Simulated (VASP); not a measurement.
# Si7N (P6mm) in VASP: relaxation of cell and atoms with PBE

Aim: the relaxation of cell and atoms of Si7N with PBE.

Program: VASP 6.6.1. These are calculated values, not measurements. Logs are shortened: lines on timing, memory, paths and dates and some standing lists are left out, and cuts for length are marked.

### Step 1. The cell of the first run

It takes space group P6mm (No. 183, hexagonal). The conventional cell has a = 5.702 Å, b = 5.702 Å, c = 5.040 Å, α = 90.00°, β = 90.00°, γ = 120.00°. Within 2.5 Å of Si (site symmetry 3m) lie 4 Si at 1.91 to 2.04 Å. Within 2.7 Å of Si (site symmetry 2mm) lie 4 Si at 2.04 to 2.53 Å. Si (site symmetry 3m) has 4 Si at 1.91 to 2.53 Å within 2.6 Å. N (site symmetry 6mm) has 24 Si at 3.29 to 4.44 Å within 4.5 Å.

The cell was generated, and may not be a known phase.

### Step 2. Relaxation of cell and atoms, PBE

Contents of INCAR:

```
PREC = Accurate
ENCUT = 600
EDIFF = 1E-7
ISMEAR = 0
SIGMA = 0.2
LREAL = F
LASPH = T
NELM = 120
ALGO = Normal
ISIF = 3
LWAVE = F
LCHARG = F
GGA = PE
IBRION = 2
NSW = 36
EDIFFG = -0.08
GGA_COMPAT = F
NELMIN = 4
```

Contents of KPOINTS:

```
Automatic mesh
0
Gamma
  3 3 3
```

Contents of POSCAR:

```
Si7N
1.0
    5.7020476500      0.0000000000      0.0000000000
   -2.8510238200      4.9381181200      0.0000000000
    0.0000000000      0.0000000000      5.0395327300
Si N
7 1
Direct
    0.3333333300      0.6666666700      0.6398557200
    0.6666666700      0.3333333300      0.6398557200
    0.5000000000      0.0000000000      0.4005333600
    0.0000000000      0.5000000000      0.4005333600
    0.5000000000      0.5000000000      0.4005333600
    0.3333333300      0.6666666700      0.0189932800
    0.6666666700      0.3333333300      0.0189932800
    0.0000000000      0.0000000000      0.7256392700
```

Potentials or basis: VASP PAW PBE potentials, release 64 (Si, N).

Started as:

```
> cat potpaw_PBE.64/Si/POTCAR potpaw_PBE.64/N/POTCAR > POTCAR
> mpirun -np 1 vasp_std > vasp.out
```

OUTCAR:

```text
PREC = Accurate
   ENCUT = 600
   EDIFF = 1E-7
   ISMEAR = 0
   LREAL = F
   LASPH = T
   NELM = 120
   ISIF = 3
   GGA = PE
   IBRION = 2
   NSW = 36
   EDIFFG = -0.08
   NELMIN = 4

 ion  position               nearest neighbor table
   1  0.333  0.667  0.640-   6 1.91   3 2.04   4 2.04   5 2.04   6 3.13
   2  0.667  0.333  0.640-   7 1.91   3 2.04   4 2.04   5 2.04   7 3.13
   3  0.500  0.000  0.401-   1 2.04   2 2.04   6 2.53   7 2.53   5 2.85   5 2.85   4 2.85   4 2.85

   4  0.000  0.500  0.401-   1 2.04   2 2.04   6 2.53   7 2.53   5 2.85   5 2.85   3 2.85   3 2.85

   5  0.500  0.500  0.401-   1 2.04   2 2.04   6 2.53   7 2.53   3 2.85   3 2.85   4 2.85   4 2.85

   6  0.333  0.667  0.019-   1 1.91   3 2.53   4 2.53   5 2.53   1 3.13
   7  0.667  0.333  0.019-   2 1.91   3 2.53   4 2.53   5 2.53   2 3.13
   8  0.000  0.000  0.726-

  LATTYP: Found a hexagonal cell.
 ALAT       =     5.7020476500
 C/A-ratio  =     0.8838110516

  Lattice vectors:

 A1 = (   5.7020476500,   0.0000000000,   0.0000000000)
 A2 = (  -2.8510238200,   4.9381181200,   0.0000000000)
 A3 = (   0.0000000000,   0.0000000000,   5.0395327300)

Analysis of symmetry for initial positions (statically):
=====================================================================
 Subroutine PRICEL returns:
 Original cell was already a primitive cell.

 Routine SETGRP: Setting up the symmetry group for a
 hexagonal supercell.

 Subroutine GETGRP returns: Found 12 space group operations
 (whereof 12 operations were pure point group operations)
 out of a pool of 24 trial point group operations.

The static configuration has the point symmetry C_6v.

Analysis of symmetry for dynamics (positions and initial velocities):
=====================================================================
 Subroutine PRICEL returns:
 Original cell was already a primitive cell.

 Routine SETGRP: Setting up the symmetry group for a
 hexagonal supercell.

 Subroutine GETGRP returns: Found 12 space group operations
 (whereof 12 operations were pure point group operations)
 out of a pool of 24 trial point group operations.

The dynamic configuration has the point symmetry C_6v.

 Subroutine INISYM returns: Found 12 space group operations
 (whereof 12 operations are pure point group operations),
 and found     1 'primitive' translations

----------------------------------------------------------------------------------------

                                     Primitive cell

[... 98 lines left out ...]
   ISMEAR =     0;   SIGMA  =   0.20  broadening in eV -4-tet -1-fermi 0-gaus
   EFERMI_NEDOS =   21; number of points for ismear=-14 and -15
   IALGO  =     38    algorithm
   IMIX   =      4    mixing-type and parameters
     AMIX     =   0.40;   BMIX     =  1.00
     AMIX_MAG =   1.60;   BMIX_MAG =  1.00
  volume/ion in A,a.u.               =      17.74       119.70
  Fermi-wavevector in a.u.,A,eV,Ry     =   1.006743  1.902468 13.789933  1.013531
  Thomas-Fermi vector in A             =   2.139504
   LORBIT       =      0    0 simple, 1 ext, 2 COOP (PROOUT), +10 PAW based schemes
   GGA     = PE    functional components
   LHFCALC =     F    Hartree Fock is set to
   AEXX    =    0.0000 exact exchange contribution
   IVDW    =     0    specifies the selected vdW correction
   LEPSILON=     F    determine dielectric tensor
   LRPA    =     F    only Hartree local field effects (RPA)
 conjugate gradient relaxation of ions
 non-spin polarized calculation
 Gauss-broadening in eV      SIGMA  =   0.20
  energy-cutoff  :      600.00
  volume of cell :      141.90
 maximum number of plane-waves:      4766
 NGX is ok and might be reduce to    48

--------------------------------------- Ionic step        1  -------------------------------------------

 number of electron      32.9999998 magnetization

 Free energy of the ion-electron system (eV)
  ---------------------------------------------------
  ext. energy  EPLUGINS =         0.00000000
  ---------------------------------------------------
  free energy    TOTEN  =       -29.07430380 eV

  energy without entropy =      -28.96113464  energy(sigma->0) =      -29.01771922

------------------------ aborting loop because EDIFF is reached ----------------------------------------

  FORCE on cell =-STRESS in cart. coord.  units (eV):
  Direction    XX          YY          ZZ          XY          YZ          ZX
  --------------------------------------------------------------------------------------
  -------------------------------------------------------------------------------------
  Total       14.8201220     14.8201221     49.4073893      0.0000000      0.0000000      0.0000000
  in kB      167.3322983    167.3322984    557.8531659      0.0000002      0.0000000      0.0000000
  external PRESSURE =     297.5059208 kB  Pullay stress =       0.0000000 kB
[... 107 lines left out ...]
  FREE ENERGIE OF THE ION-ELECTRON SYSTEM (eV)
  ---------------------------------------------------
  free  energy   TOTEN  =       -34.6266436853 eV

  energy  without entropy=      -34.5322117309  energy(sigma->0) =      -34.57942771

 E-fermi :   4.0456     XC(G=0):  -8.6122

 val. band max:        3.9940927745   @ k =   0.0000   0.0000   0.0000
 cond. band min:       4.0719802580   @ k =   0.3333   0.3333   0.0000
 fundamental gap:      0.0778874835
 Fermi energy:         4.0455638519

 k-point     1 :       0.0000    0.0000    0.0000
  band No.  band energies     occupation
      1      -8.8404      2.00000
      2      -7.2010      2.00000
      3      -5.9910      2.00000
      4      -3.6285      2.00000
      5      -3.6285      2.00000
      6      -3.5618      2.00000
[... 133 lines left out ...]
     20       5.4389      0.00000
     21       5.4389      0.00000

[... ionic steps 4 to 28 ...]

--------------------------------------- Ionic step       29  -------------------------------------------

 number of electron      33.0000000 magnetization

------------------------ aborting loop because EDIFF is reached ----------------------------------------
[... 79 lines left out ...]
--------------------------------------- Ionic step       31  -------------------------------------------

 number of electron      32.9999999 magnetization

 Free energy of the ion-electron system (eV)
  ---------------------------------------------------
  ext. energy  EPLUGINS =         0.00000000
  ---------------------------------------------------
  free energy    TOTEN  =       -36.22147883 eV

  energy without entropy =      -36.11875089  energy(sigma->0) =      -36.17011486

 E-fermi :   4.1365     XC(G=0):  -8.6740

 val. band max:        4.1192383929   @ k =   0.3333   0.3333   0.0000
 cond. band min:       4.1452606762   @ k =   0.3333  -0.0000   0.0000
 fundamental gap:      0.0260222833
 Fermi energy:         4.1364814044

 k-point     1 :       0.0000    0.0000    0.0000
  band No.  band energies     occupation
      1      -8.7856      2.00000
      2      -7.0915      2.00000
      3      -5.8329      2.00000
      4      -3.5814      2.00000
      5      -3.4731      2.00000
      6      -3.4731      2.00000
[... 168 lines left out ...]
  FREE ENERGIE OF THE ION-ELECTRON SYSTEM (eV)
  ---------------------------------------------------
  free  energy   TOTEN  =       -36.2214788271 eV

  energy  without entropy=      -36.1187508915  energy(sigma->0) =      -36.17011486

 reached required accuracy - stopping structural energy minimisation
```

CONTCAR:

```text
Si7N
   1.00000000000000
     6.0788290030331513    0.0000000002884666   -0.0000000000000000
    -3.0394144959363656    5.2644203435055257   -0.0000000000000000
     0.0000000000000000    0.0000000000000000    5.4566057356630679
  Si              N
     7     1
Direct
     0.3333333300000021    0.6666666699999979    0.6915889019068181
     0.6666666699999979    0.3333333300000021    0.6915889019068181
     0.5000000000000000    1.0000000000000000    0.4043517383241234
     1.0000000000000000    0.5000000000000000    0.4043517383241234
     0.5000000000000000    0.5000000000000000    0.4043517383241234
     0.3333333300000021    0.6666666699999979    0.1163284061674006
     0.6666666699999979    0.3333333300000021    0.1163284061674006
     0.0000000000000000    0.0000000000000000    0.4160475188791782

  0.00000000E+00  0.00000000E+00  0.00000000E+00
  0.00000000E+00  0.00000000E+00  0.00000000E+00
  0.00000000E+00  0.00000000E+00  0.00000000E+00
  0.00000000E+00  0.00000000E+00  0.00000000E+00
  0.00000000E+00  0.00000000E+00  0.00000000E+00
  0.00000000E+00  0.00000000E+00  0.00000000E+00
  0.00000000E+00  0.00000000E+00  0.00000000E+00
  0.00000000E+00  0.00000000E+00  0.00000000E+00
```

Wall time 12 min (1 thread of Intel Xeon (Emerald Rapids), shared host); peak memory 0.3 GiB.

What came out:

```yaml
Free_energy: -36.2215 eV
Relaxed_volume: 21.83 Å³/atom
Relaxed_cell: a = 6.079 Å, b = 6.079 Å, c = 5.457 Å, α = 90.00°, β = 90.00°, γ = 120.00°
Space_group_after_relaxing_to_0.1_Å: P6mm (No. 183)
Energy_gained_by_relaxing: 893.4 meV/atom
Ionic_steps: 31
Pressure_after_relaxing: 0.0 GPa
Largest_force_after_relaxing: 0.042 eV/Å
Band_gap_on_the_k_mesh: zero (an odd number of electrons rules out a gap without spin polarisation)
```

Forces on the atoms (eV/Å):
```
Si   0.000  0.000  0.042
Si   0.000  0.000  0.042
Si   0.000  0.000 -0.022
Si   0.000  0.000 -0.022
Si   0.000  0.000 -0.022
Si   0.000  0.000  0.002
Si   0.000  0.000  0.002
N    0.000  0.000 -0.021
```

The path:
| step | energy change (eV) | largest force (eV/Å) | pressure (GPa) | volume (Å³) |
| --- | --- | --- | --- | --- |
| 1 | 0.0000 | 8.8466 | 29.75 | 141.90 |
| 2 | -4.1565 | 0.7871 | -5.67 | 218.57 |
| 3 | -5.5523 | 1.3879 | -1.55 | 178.01 |
| 4 | -5.5641 | 1.4685 | -1.29 | 176.79 |
| 5 | -5.5767 | 1.7433 | -0.36 | 172.95 |
| 6 | -5.5775 | 1.6943 | -0.53 | 173.61 |
| 7 | -5.8223 | 0.5661 | -1.70 | 173.23 |
| 8 | -5.8439 | 0.5846 | -1.89 | 173.06 |
| 9 | -5.9063 | 0.7060 | 0.66 | 166.84 |
| 10 | -5.9073 | 0.6953 | 0.36 | 167.43 |
| 11 | -5.9534 | 0.7406 | 0.92 | 166.86 |
| 12 | -5.9834 | 0.8200 | 2.13 | 165.85 |
| 13 | -6.0040 | 0.8322 | 1.98 | 166.45 |
| 14 | -6.0627 | 0.8672 | 1.54 | 168.28 |
| 15 | -6.1683 | 0.9268 | 0.75 | 171.97 |
| 16 | -6.3340 | 1.0142 | -0.55 | 179.49 |
| 17 | -6.3506 | 1.3219 | -2.34 | 195.09 |
| 18 | -6.4096 | 1.1080 | -1.56 | 187.12 |
| 19 | -6.4749 | 1.0502 | -1.64 | 188.15 |
| 20 | -6.6247 | 0.9608 | -1.84 | 191.23 |
| 21 | -6.7165 | 0.8092 | -2.13 | 197.37 |
| 22 | -6.8397 | 0.6528 | -1.69 | 194.37 |
| 23 | -7.0454 | 0.5223 | 0.12 | 185.55 |
| 24 | -7.0507 | 0.6189 | 0.64 | 183.65 |
| 25 | -7.0971 | 0.3638 | -0.33 | 183.67 |
| 26 | -7.1042 | 0.2569 | -0.92 | 183.67 |
| 27 | -7.1248 | 0.1539 | -0.54 | 181.18 |
| 28 | -7.1391 | 0.0468 | 0.23 | 176.74 |
| 29 | -7.1450 | 0.0816 | -0.08 | 175.76 |
| 30 | -7.1453 | 0.0913 | -0.17 | 175.48 |
| 31 | -7.1472 | 0.0418 | -0.03 | 174.62 |

Final structure:
```
CELL_PARAMETERS angstrom
6.07883 0.00000 0.00000
-3.03941 5.26442 0.00000
0.00000 0.00000 5.45661
ATOMIC_POSITIONS crystal
Si 0.33333 0.66667 0.69159
Si 0.66667 0.33333 0.69159
Si 0.50000 0.00000 0.40435
Si 0.00000 0.50000 0.40435
Si 0.50000 0.50000 0.40435
Si 0.33333 0.66667 0.11633
Si 0.66667 0.33333 0.11633
N 0.00000 0.00000 0.41605
```

Caveat: the k points lie up to 0.40 Å⁻¹ apart in the final cell, too coarse for converged energies and pressures of a metal; the volume moved by over 15 % at a fixed basis, so the end points are rough; an odd number of electrons without spin polarisation forces a metal; a magnetic or distorted state may lie lower; the relaxation stopped at a loose force limit of 0.08 eV/Å, so its end isn't a converged minimum.

The gap in the log of VASP goes by the Fermi energy; the results here count the filled bands.